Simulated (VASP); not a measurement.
# Sn (I4_1/amd) in VASP: further runs, part 2 of 2

VASP 6.6.1. Earlier steps stand in the parts before.

## 3. Single point, LDA

File INCAR:

```
SYSTEM = Sn
ALGO     = Fast           ! electronic algorithm
EDIFF    = 1E-6           ! SCF threshold, eV
ENCUT    = 520            ! plane-wave cutoff, eV
ISIF     = 2              ! what is computed and relaxed
ISMEAR   = 0              ! smearing method
ISYM     = 0            
LASPH    = .True.         ! aspherical terms in the spheres
LCHARG   = .True.         ! write CHGCAR
LELF     = .True.         ! ELF
LREAL    = .False.        ! projectors in reciprocal space
LVHAR    = .True.       
LWAVE    = .False.        ! write WAVECAR
NBANDS   = 21             ! bands
NELM     = 80             ! most SCF steps
PREC     = Accurate       ! precision mode
SIGMA    = 0.1            ! smearing width, eV
```

File KPOINTS:

```
k-points
0
Gamma
  12 9 9
  0 0 0
```

File POSCAR:

```
Sn
1.0
    3.1228666274      0.0000000000      0.0000000000
   -1.5614333137      4.0931969065      0.0000000000
    1.5614333137      0.0000000000      4.0931969065
Sn
2
Direct
    0.0000000000      0.0000000000      0.0000000000
    0.7500000000      0.5000000000      0.5000000000
```

Potentials or basis: VASP PAW LDA potentials, release 64 (Sn_d).

Run with:

```
cat potpaw_LDA.64/Sn_d/POTCAR > POTCAR
mpirun -np 1 vasp_std > vasp.out
```

OUTCAR:

```text
SYSTEM = Sn
   EDIFF = 1E-6
   ENCUT = 520
   ISIF = 2
   ISMEAR = 0
   ISYM = 0
   LASPH = .True.
   LREAL = .False.
   NELM = 80
   PREC = Accurate

 ion  position               nearest neighbor table
   1  0.000  0.000  0.000-   2 3.00   2 3.00   2 3.00   2 3.00   2 3.72   2 3.72   2 3.72   2 3.72

   2  0.750  0.500  0.500-   1 3.00   1 3.00   1 3.00   1 3.00   1 3.72   1 3.72   1 3.72   1 3.72

IMPORTANT INFORMATION: All symmetrisations will be switched off!
NOSYMM: (Re-)initialisation of all symmetry stuff for point group C_1.

----------------------------------------------------------------------------------------

                                     Primitive cell

  volume of cell :      52.3213

  direct lattice vectors                    reciprocal lattice vectors
     3.122866627  0.000000000  0.000000000     0.320218607  0.122153908 -0.122153908
    -1.561433314  4.093196907  0.000000000     0.000000000  0.244307817  0.000000000
     1.561433314  0.000000000  4.093196907     0.000000000  0.000000000  0.244307817

  length of vectors
     3.122866627  4.380905718  4.380905718     0.363844899  0.244307817  0.244307817

  position of ions in fractional coordinates (direct lattice)
     0.000000000  0.000000000  0.000000000
[... 148 lines left out ...]

 E-fermi :   8.1391     XC(G=0): -10.7206

 val. band max:        8.1372316981   @ k =  -0.2500   0.4444  -0.0000
 cond. band min:       8.1473230182   @ k =   0.5000   0.3333   0.0000
 fundamental gap:      0.0100913201
 Fermi energy:         8.1390676319

 k-point     1 :       0.0000    0.0000    0.0000
  band No.  band energies     occupation
      1     -13.4480      2.00000
      2     -13.3633      2.00000
      3     -13.3089      2.00000
      4     -13.3046      2.00000
      5     -13.1204      2.00000
      6     -13.1191      2.00000
[... 565 lines left out ...]
     20      17.1640      0.00000
     21      17.6788      0.00000

 [... further k-points ...]

------------------------ aborting loop because EDIFF is reached ----------------------------------------

  FORCE on cell =-STRESS in cart. coord.  units (eV):
  Direction    XX          YY          ZZ          XY          YZ          ZX
  --------------------------------------------------------------------------------------
  -------------------------------------------------------------------------------------
  Total        0.0168412     -0.0367904     -0.0368003      0.0364289      0.0545971     -0.0364216
  in kB        0.5157104     -1.1265916     -1.1268950      1.1155214      1.6718653     -1.1152979
  external PRESSURE =      -0.5792588 kB  Pullay stress =       0.0000000 kB

 VOLUME and BASIS-vectors are now :
 -----------------------------------------------------------------------------
  energy-cutoff  :      520.00
  volume of cell :       52.32
      direct lattice vectors                 reciprocal lattice vectors
     3.122866627  0.000000000  0.000000000     0.320218607  0.122153908 -0.122153908
    -1.561433314  4.093196907  0.000000000     0.000000000  0.244307817  0.000000000
     1.561433314  0.000000000  4.093196907     0.000000000  0.000000000  0.244307817

 POSITION                                       TOTAL-FORCE (eV/Angst)
 -----------------------------------------------------------------------------------
      0.00000      0.00000      0.00000        -0.002938     -0.010236      0.010212
      2.34215      2.04660      2.04660         0.002938      0.010236     -0.010212
 -----------------------------------------------------------------------------------
    total drift:                               -0.000002     -0.000028     -0.000012

  FREE ENERGIE OF THE ION-ELECTRON SYSTEM (eV)
  ---------------------------------------------------
  free  energy   TOTEN  =        -8.9845525579 eV

  energy  without entropy=       -8.9797553482  energy(sigma->0) =       -8.98215395
```

OSZICAR:

```text
N       E                     dE             d eps       ncg     rms          rms(c)
DAV:   1     0.222632776659E+03    0.22263E+03   -0.14355E+04 20844   0.212E+03
DAV:   2     0.143670723824E+02   -0.20827E+03   -0.20392E+03 20669   0.455E+02
DAV:   3    -0.828321261870E+01   -0.22650E+02   -0.22468E+02 23450   0.136E+02
DAV:   4    -0.899926198874E+01   -0.71605E+00   -0.71563E+00 23434   0.268E+01
DAV:   5    -0.902844221978E+01   -0.29180E-01   -0.29179E-01 28903   0.509E+00    0.261E+00
RMM:   6    -0.899695103450E+01    0.31491E-01   -0.31226E-02 24974   0.210E+00    0.149E+00
RMM:   7    -0.898477041385E+01    0.12181E-01   -0.23401E-02 24896   0.165E+00    0.135E-01
RMM:   8    -0.898444027362E+01    0.33014E-03   -0.39165E-03 27652   0.711E-01    0.567E-02
RMM:   9    -0.898453789602E+01   -0.97622E-04   -0.10260E-03 30384   0.266E-01    0.393E-02
RMM:  10    -0.898454737004E+01   -0.94740E-05   -0.13606E-04 27016   0.149E-01    0.254E-02
RMM:  11    -0.898455019703E+01   -0.28270E-05   -0.76972E-05 29560   0.894E-02    0.103E-02
RMM:  12    -0.898455249124E+01   -0.22942E-05   -0.25639E-05 28218   0.405E-02    0.851E-03
RMM:  13    -0.898455255794E+01   -0.66698E-07   -0.41324E-06 15500   0.231E-02
   1 F= -.89845526E+01 E0= -.89821540E+01  d E =-.479721E-02
```

Wall time 4.2 min (1 thread of AMD EPYC 9R45 (Zen 5), shared host); peak memory 0.45 GiB.

Results:

```yaml
Free_energy: -8.9846 eV
Pressure: -0.1 GPa
Largest_force: 0.015 eV/Å
Band_gap_on_the_k_mesh: zero (bands 14 and 15 overlap by 4.36 eV)
```

Forces on the atoms (eV/Å):
```
Sn  -0.003 -0.010  0.010
Sn   0.003  0.010 -0.010
```

Stress tensor (GPa, compression positive):
```
 0.05  0.11 -0.11
 0.11 -0.11  0.17
-0.11  0.17 -0.11
```

Caveat: spin-orbit coupling is left out, which moves the levels of the heavy elements.
